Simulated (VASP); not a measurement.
# MgI2 (P-3m1) in VASP: single point with B3LYP

Aim: the single point of MgI2 with B3LYP.

Program: VASP 6.6.1. These are calculated values, not measurements. Logs are shortened: lines on timing, memory, paths and dates and some standing lists are left out, and cuts for length are marked.

### Step 1. The cell of the first run

It takes space group P-3m1 (No. 164, trigonal). The conventional cell has a = 4.140 Å, b = 4.140 Å, c = 6.880 Å, α = 90.00°, β = 90.00°, γ = 120.00°. Within 3.9 Å of Mg (site symmetry -3m) lie 6 I at 2.94 Å. Within 3.9 Å of I (site symmetry 3m) lie 3 Mg at 2.94 Å.

### Step 2. Single point, B3LYP

The input, POSCAR:

```
MgI2
1.0
    4.1400000000      0.0000000000      0.0000000000
   -2.0700000000      3.5853450000      0.0000000000
    0.0000000000      0.0000000000      6.8800000000
Mg I
1 2
Direct
    0.0000000000      0.0000000000      0.0000000000
    0.3333333333      0.6666666667      0.2500000000
    0.6666666667      0.3333333333      0.7500000000
```

The input, INCAR.step1:

```
SYSTEM = MgI2
PREC = Accurate
ENCUT = 520
EDIFF = 1E-5
ISMEAR = 0
SIGMA = 0.01
LREAL = .False.
LASPH = .True.
NELM = 120
ALGO = Normal
ISIF = 2
LWAVE = .True.
LCHARG = .False.
NBANDS = 15
GGA = PE
GGA_COMPAT = .False.
```

The input, INCAR.step2:

```
SYSTEM = MgI2
PREC = Accurate
ENCUT = 520
EDIFF = 1E-6
ISMEAR = 0
SIGMA = 0.01
LREAL = .False.
LASPH = .True.
NELM = 120
ALGO = Normal
ISIF = 2
LWAVE = .False.
LCHARG = .False.
GGA = B3
LHFCALC = .True.
AEXX = 0.2
AGGAX = 0.72
AGGAC = 0.81
ALDAC = 0.19
PRECFOCK = Normal
NBANDS = 15
ISTART = 1
GGA_COMPAT = .False.
```

The input, KPOINTS:

```
regular mesh
0
Gamma
  3 3 2
  0 0 0
```

Potentials or basis: VASP PAW PBE potentials, release 64 (Mg, I).

On the command line:

```sh
$ cat potpaw_PBE.64/Mg/POTCAR potpaw_PBE.64/I/POTCAR > POTCAR
$ cp INCAR.step1 INCAR
$ mpirun -np 1 vasp_std > vasp.out
$ cp INCAR.step2 INCAR
$ mpirun -np 1 vasp_std > vasp.out
```

OUTCAR:

```text
SYSTEM = MgI2
   PREC = Accurate
   ENCUT = 520
   EDIFF = 1E-6
   ISMEAR = 0
   LREAL = .False.
   LASPH = .True.
   NELM = 120
   ISIF = 2
   GGA = B3
   LHFCALC = .True.
   AEXX = 0.2
   PRECFOCK = Normal
   ISTART = 1

 ion  position               nearest neighbor table
   1  0.000  0.000  0.000-   2 2.94   3 2.94   3 2.94   2 2.94   3 2.94   2 2.94
   2  0.333  0.667  0.250-   1 2.94   1 2.94   1 2.94
   3  0.667  0.333  0.750-   1 2.94   1 2.94   1 2.94

  LATTYP: Found a hexagonal cell.
 ALAT       =     4.1400000000
 C/A-ratio  =     1.6618357488

  Lattice vectors:

 A1 = (   4.1400000000,   0.0000000000,   0.0000000000)
 A2 = (  -2.0700000000,   3.5853450000,   0.0000000000)
 A3 = (   0.0000000000,   0.0000000000,   6.8800000000)

Analysis of symmetry for initial positions (statically):
=====================================================================
 Subroutine PRICEL returns:
 Original cell was already a primitive cell.

 Routine SETGRP: Setting up the symmetry group for a
 hexagonal supercell.

 Subroutine GETGRP returns: Found 12 space group operations
 (whereof 12 operations were pure point group operations)
 out of a pool of 24 trial point group operations.

The static configuration has the point symmetry D_3d.

Analysis of symmetry for dynamics (positions and initial velocities):
=====================================================================
 Subroutine PRICEL returns:
 Original cell was already a primitive cell.

 Routine SETGRP: Setting up the symmetry group for a
 hexagonal supercell.

 Subroutine GETGRP returns: Found 12 space group operations
 (whereof 12 operations were pure point group operations)
 out of a pool of 24 trial point group operations.

The dynamic configuration has the point symmetry D_3d.

 Subroutine INISYM returns: Found 12 space group operations
 (whereof 12 operations are pure point group operations),
 and found     1 'primitive' translations

----------------------------------------------------------------------------------------

                                     Primitive cell

  volume of cell :     102.1221

  direct lattice vectors                    reciprocal lattice vectors
     4.140000000  0.000000000  0.000000000     0.241545894  0.139456593  0.000000000
    -2.070000000  3.585345000  0.000000000     0.000000000  0.278913187  0.000000000
[... 86 lines left out ...]
   IMIX   =      1    mixing-type and parameters
     AMIX     =   0.40;   BMIX     =  1.00
     AMIX_MAG =   1.60;   BMIX_MAG =  1.00
  volume/ion in A,a.u.               =      34.04       229.72
  Fermi-wavevector in a.u.,A,eV,Ry     =   0.882555  1.667786 10.597613  0.778903
  Thomas-Fermi vector in A             =   2.003202
   LORBIT       =      0    0 simple, 1 ext, 2 COOP (PROOUT), +10 PAW based schemes
   GGA     = B3    functional components
   LHFCALC =     T    Hartree Fock is set to
   PRECFOCK=normal    Normal, Fast or Accurate (Low or Medium for compatibility)
   ENCUT4O =  -1.0   cutoff for four orbital integrals eV
   NKREDX  =     1    reduce k-point grid by
   NKREDY  =     1    reduce k-point grid by
   NKREDZ  =     1    reduce k-point grid by
   AEXX    =    0.2000 exact exchange contribution
   HFSCREEN=    0.0000 screening length (either q_TF or 0.3 A-1)
   HFSCREENC=   0.0000 screening length for correlation (either q_TF or 0.3 A-1)
   ENCUTFOCK=  -1.0 apply spherical cutoff to Coloumb kernel
   IVDW    =     0    specifies the selected vdW correction
   LEPSILON=     F    determine dielectric tensor
   LRPA    =     F    only Hartree local field effects (RPA)
 non-spin polarized calculation
 Gauss-broadening in eV      SIGMA  =   0.01
  energy-cutoff  :      520.00
  volume of cell :      102.12
 maximum number of plane-waves:      2779
 NGX is ok and might be reduce to    32

 number of electron      16.0000002 magnetization

 Free energy of the ion-electron system (eV)
  ---------------------------------------------------
  ext. energy  EPLUGINS =         0.00000000
  ---------------------------------------------------
  free energy    TOTEN  =        -8.27812699 eV

  energy without entropy =       -8.27812699  energy(sigma->0) =       -8.27812699

 E-fermi :   1.7379     XC(G=0):  -6.5894

 val. band max:        1.6940778490   @ k =   0.0000   0.0000   0.0000
 cond. band min:       6.7907620849   @ k =   0.0000   0.0000   0.0000
 fundamental gap:      5.0966842359
 Fermi energy:         1.7378709447

 k-point     1 :       0.0000    0.0000    0.0000
  band No.  band energies     occupation
      1     -11.1767      2.00000
      2     -10.4355      2.00000
      3      -2.0896      2.00000
      4       1.3034      2.00000
      5       1.3034      2.00000
      6       1.6870      2.00000
      7       1.6870      2.00000
      8       1.6941      2.00000
      9       6.7908      0.00000
     10       8.1193      0.00000
     11      10.0570      0.00000
     12      10.0570      0.00000
     13      10.7242      0.00000
     14      11.5697      0.00000
[... 77 lines left out ...]
      2     -10.2200      2.00000
      3      -1.5138      2.00000
      4      -1.1568      2.00000
      5      -1.1568      2.00000
      6      -0.6481      2.00000
      7       1.1309      2.00000
      8       1.1309      2.00000
      9       7.7986      0.00000
     10       8.8140      0.00000
     11       8.8140      0.00000
     12      10.3864      0.00000
     13      11.6945      0.00000
     14      12.1205      0.00000
     15      12.3004      0.00000

------------------------ aborting loop because EDIFF is reached ----------------------------------------

  FORCE on cell =-STRESS in cart. coord.  units (eV):
  Direction    XX          YY          ZZ          XY          YZ          ZX
  --------------------------------------------------------------------------------------
  -------------------------------------------------------------------------------------
  Total        1.6584895      1.6584894      0.2832961      0.0000000      0.0000000      0.0000000
  in kB       26.0197780     26.0197755      4.4445876      0.0000000      0.0000000      0.0000000
  external PRESSURE =      18.8280470 kB  Pullay stress =       0.0000000 kB

 VOLUME and BASIS-vectors are now :
 -----------------------------------------------------------------------------
  energy-cutoff  :      520.00
  volume of cell :      102.12
      direct lattice vectors                 reciprocal lattice vectors
     4.140000000  0.000000000  0.000000000     0.241545894  0.139456593  0.000000000
    -2.070000000  3.585345000  0.000000000     0.000000000  0.278913187  0.000000000
     0.000000000  0.000000000  6.880000000     0.000000000  0.000000000  0.145348837

 POSITION                                       TOTAL-FORCE (eV/Angst)
 -----------------------------------------------------------------------------------
      0.00000      0.00000      0.00000        -0.000000      0.000000      0.000000
     -0.00000      2.39023      1.72000         0.000000     -0.000000     -0.317872
      2.07000      1.19511      5.16000        -0.000000     -0.000000      0.317872
 -----------------------------------------------------------------------------------
    total drift:                                0.000000     -0.000000      0.000000

  FREE ENERGIE OF THE ION-ELECTRON SYSTEM (eV)
  ---------------------------------------------------
  free  energy   TOTEN  =        -8.2781269873 eV

  energy  without entropy=       -8.2781269873  energy(sigma->0) =       -8.27812699
```

Run time: 2.7 min. Hardware: 1 thread of Intel Xeon 8481C, shared host; peak memory 0.23 GiB.

What came out:

| Quantity | Value |
| --- | --- |
| Free energy | -8.2781 eV |
| Pressure | 1.9 GPa |
| Largest force | 0.318 eV/Å |
| Band gap on the k mesh | 5.10 eV |

Forces in eV/Å, atoms in the order of the input:
```
Mg   0.000  0.000  0.000
I    0.000  0.000 -0.318
I    0.000  0.000  0.318
```

Caveat: the k points lie up to 0.58 Å⁻¹ apart; the PAW data sets were made with another functional, which shifts forces and pressure a little; spin-orbit coupling is left out, which moves the levels of the heavy elements; this functional lacks dispersion, which binds layers or chains, so the pressure and a relaxed spacing across them are unreliable. A k mesh can miss the band edges.
